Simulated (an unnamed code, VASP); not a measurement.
**Ga2BAs3 in VASP and in the unnamed code**

```
CELL_PARAMETERS angstrom
5.42469 0.00000 0.00000
0.00000 5.42469 0.00000
0.00000 0.00000 4.54654
ATOMIC_POSITIONS crystal
Ga 0.50000 0.50000 0.50000
Ga 0.00000 0.00000 0.00000
B 0.00000 0.00000 0.50000
As 0.00000 0.50000 0.00000
As 0.50000 0.00000 0.00000
As 0.50000 0.50000 0.00000
```

Alike in both runs: functional PBE; k mesh 4 × 4 × 3; occupations gaussian, width 0.2 eV; no spin polarisation.

The unnamed code relaxed the structure, and its values are those at the end. VASP's run is a single point on that final structure, the one shown.

|  | VASP | unnamed code |
| --- | --- | --- |
| version | VASP 6.6.1 | unnamed code |
| potentials or method | VASP PAW PBE potentials, release 64 (Ga_d, B, As) | scalar-relativistic, plane waves, PAW |
| plane-wave cutoff (eV) | 500 | 420 |
| valence electrons in the cell | 44 | 74 |

|  | VASP | unnamed code | unnamed code less VASP |
| --- | --- | --- | --- |
| gap on the k mesh at the Fermi level (eV) | none | none | - |
| pressure (GPa) | 0.4 | 0.3 | -0.12 |

A gap of «none» marks a metal or a gap that the smearing closes. With one functional, cell and mesh, what is left measures potentials, basis and numerics. VASP's potentials hold 44 valence electrons a cell and the unnamed code's 74, so a difference there can come from the potentials and not from the codes.

The k mesh is coarse, so the values compare programs but aren't converged.

Run times:

|  | VASP | unnamed code |
| --- | --- | --- |
| wall time | not given | 114 s |
| run on | 1 core | 1 thread |
| processor | Intel Xeon 8259CL | Intel Xeon Platinum 8259CL (Skylake/Cascade Lake) |
| launch command | `mpirun -np 1 vasp_std > vasp.out` | `dft run input.yaml --threads 1 --pin off --max-ram 2560MiB --backend cpu --events-out ev --progress --plain --runs-dir out` |

Each time is that of a single run on a host shared with other jobs, which can slow it. The unnamed code's time covers its whole relaxation, of 13 steps. The unnamed code was a development build. These times show the scale of the cost.
